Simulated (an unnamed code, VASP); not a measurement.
Ge2TeO3 in VASP and in the unnamed code

File INCAR:

```
SYSTEM = Ge2TeO3
PREC = Accurate
ENCUT = 600
EDIFF = 1E-6
ISMEAR = 0
SIGMA = 0.1
LREAL = .False.
LASPH = .True.
NELM = 60
ALGO = Normal
ISIF = 3
LWAVE = .False.
LCHARG = .False.
GGA = PE
IBRION = 2
NSW = 90
EDIFFG = -0.04
```

KPOINTS

```
Automatic mesh
0
Gamma
  4 4 4
  0 0 0
```

Contents of POSCAR:

```
Ge2TeO3
1.0
    4.4148477300      0.0000000000      0.0000000000
    0.0000000000      4.4148477300      0.0000000000
    0.0000000000      0.0000000000      5.8175235500
Ge Te O
2 1 3
Direct
    0.5000000000      0.0000000000      0.0000000000
    0.0000000000      0.5000000000      0.0000000000
    0.5000000000      0.5000000000      0.0000000000
    0.5000000000      0.0000000000      0.5000000000
    0.0000000000      0.5000000000      0.5000000000
    0.0000000000      0.0000000000      0.5000000000
```

Input for the unnamed code:

```yaml
crystal:
  lattice:
    - [4.41484773, 0.0, 0.0]
    - [0.0, 4.41484773, 0.0]
    - [0.0, 0.0, 5.81752355]
  atoms:
    - { symbol: Ge, position: [0.5, 0.0, 0.0] }
    - { symbol: Ge, position: [0.0, 0.5, 0.0] }
    - { symbol: Te, position: [0.5, 0.5, 0.0] }
    - { symbol: O, position: [0.5, 0.0, 0.5] }
    - { symbol: O, position: [0.0, 0.5, 0.5] }
    - { symbol: O, position: [0.0, 0.0, 0.5] }
basis:
  ecutwfc: 420
kpoints:
  mp_grid: { grid: [4, 4, 4] }
hamiltonian:
  xc: pbe
scf:
  occupations: { method: gaussian, width: 0.1 }
  lower_state_search: "off"
output:
  forces: true
  stress: true
  eigenvalues: true
relax:
  adjacent_minimum: "off"
  f_tol: 0.04
  max_steps: 70
  cell: { stress_tol: 0.4 }
```

Alike in both runs: task relaxation of cell and atoms; functional PBE; k mesh 4 × 4 × 4; occupations gaussian, width 0.1 eV; no spin polarisation.

|  | VASP | unnamed code |
| --- | --- | --- |
| version | VASP 6.6.1 | unnamed code |
| potentials or method | VASP PAW PBE potentials, release 64 (Ge_d, Te, O) | scalar-relativistic, plane waves, PAW |
| plane-wave cutoff (eV) | 600 | 420 |
| valence electrons in the cell | 52 | 62 |

|  | VASP | unnamed code | unnamed code less VASP |
| --- | --- | --- | --- |
| gap on the k mesh at the Fermi level, each at its own relaxed structure (eV) | none | none | - |
| relaxed volume (Å³/atom) | 18.76 | 19.67 | +0.906 |
| relaxed length of the cell vector where the two differ most in proportion (Å) | 5.575 | 5.714 | +0.1397 |

A gap of «none» marks a metal or a gap that the smearing closes. VASP's potentials hold 52 valence electrons a cell and the unnamed code's 62, so a difference there can come from the potentials and not from the codes.

Spin-orbit coupling is off throughout.

How long it took:

- unnamed code: 98 s of wall time on 1 thread of an Intel Xeon Platinum 8488C (Sapphire Rapids), started by `dft run input.yaml --threads 1 --pin off --max-ram 2560MiB --backend cpu --events-out ev --progress --plain --runs-dir out`.

Each time is that of a single run on a host shared with other jobs, which can slow it. The unnamed code's time covers its whole relaxation, of 18 steps. The unnamed code was a development build.
